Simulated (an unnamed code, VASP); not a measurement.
## Two plane-wave programs on H2Os3

```
CELL_PARAMETERS angstrom
4.25500 0.00000 0.00000
-2.12750 3.68494 0.00000
0.00000 0.00000 3.39341
ATOMIC_POSITIONS crystal
H 0.33333 0.66667 0.50000
H 0.66667 0.33333 0.50000
Os 0.00000 0.00000 0.50000
Os 0.33333 0.66667 0.00000
Os 0.66667 0.33333 0.00000
```

Alike in both runs: functional PBE; k mesh 6 × 6 × 4; occupations gaussian, width 0.1 eV; no spin polarisation.

The unnamed code relaxed the structure, and its values are those at the end. VASP's run is a single point on that final structure, the one shown.

```csv
,VASP,unnamed code
version,VASP 6.6.1,unnamed code
potentials or method,"VASP PAW PBE potentials, release 64 (H, Os)","scalar-relativistic, plane waves, PAW"
plane-wave cutoff (eV),520,420
valence electrons in the cell,26,50
```

|  | VASP | unnamed code | unnamed code less VASP |
| --- | --- | --- | --- |
| gap on the k mesh at the Fermi level (eV) | none | none | - |
| pressure (GPa) | 0.2 | 0.1 | -0.08 |

A gap of «none» marks a metal or a gap that the smearing closes. With one functional, cell and mesh, what is left measures potentials, basis and numerics. VASP's potentials hold 26 valence electrons a cell and the unnamed code's 50, so a difference there can come from the potentials and not from the codes.

The k mesh is coarse, so the values compare programs but aren't converged. Spin-orbit coupling is off throughout.

Cost of the runs:

|  | unnamed code | VASP |
| --- | --- | --- |
| wall time | 20 s | not given |
| run on | 1 thread | 1 core |
| processor | Intel Xeon Platinum 8559C (Emerald Rapids) | Intel Xeon 6975P-C (Granite Rapids) |
| launch command | `dft run input.yaml --threads 1 --pin off --max-ram 2560MiB --backend cpu --events-out ev --progress --plain --runs-dir out` | `mpirun -np 1 vasp_std > vasp.out` |

Each run was timed once on a shared host, so it is rough. The unnamed code's time covers its whole relaxation, of 16 steps. The unnamed code was a development build.
